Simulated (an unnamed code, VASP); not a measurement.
**FeCo3 in VASP and in the unnamed code**

```xyz
4
Lattice="3.5357 0.0000 0.0000 0.0000 3.5357 0.0000 0.0000 0.0000 3.5357" Properties=species:S:1:pos:R:3 pbc="T T T"
Fe    0.0000    0.0000    0.0000
Co    1.7679    1.7679    0.0000
Co    1.7679    0.0000    1.7679
Co    0.0000    1.7679    1.7679
```

Alike in both runs: task single point; functional PBEsol; k mesh 14 × 14 × 14; occupations gaussian, width 0.1 eV; collinear spin.

|  | VASP | unnamed code |
| --- | --- | --- |
| version | VASP 6.6.1 | unnamed code |
| potentials or method | VASP PAW PBE potentials, release 64 (Fe, Co) | scalar-relativistic, plane waves, PAW |
| plane-wave cutoff (eV) | 520 | 420 |
| valence electrons in the cell | 35 | 67 |

```tsv
	VASP	unnamed code	unnamed code less VASP
gap on the k mesh at the Fermi level (eV)	none	none	-
pressure (GPa)	-8.9	-8.4	+0.43
net moment per atom (μB)	1.84	1.84	+0.005
size of the moment on the site where the two differ most (μB)	1.60	1.67	+0.061
```

VASP's potentials were made for PBE, not for PBEsol. Site moments also hang on the region over which each program counts them. A gap of «none» marks a metal or a gap that the smearing closes. VASP's potentials hold 35 valence electrons a cell and the unnamed code's 67, so a difference there can come from the potentials and not from the codes.

Run times:

- unnamed code: 23 s of wall time on 1 thread of an Intel Xeon 6975P-C (Granite Rapids), started by `dft run input.yaml --threads 1 --pin off --max-ram 2560MiB --backend cpu --events-out ev --progress --plain --runs-dir out`.

Each time is that of a single run on a host shared with other jobs, which can slow it. A time includes anything else that the run computed. The unnamed code was a development build.
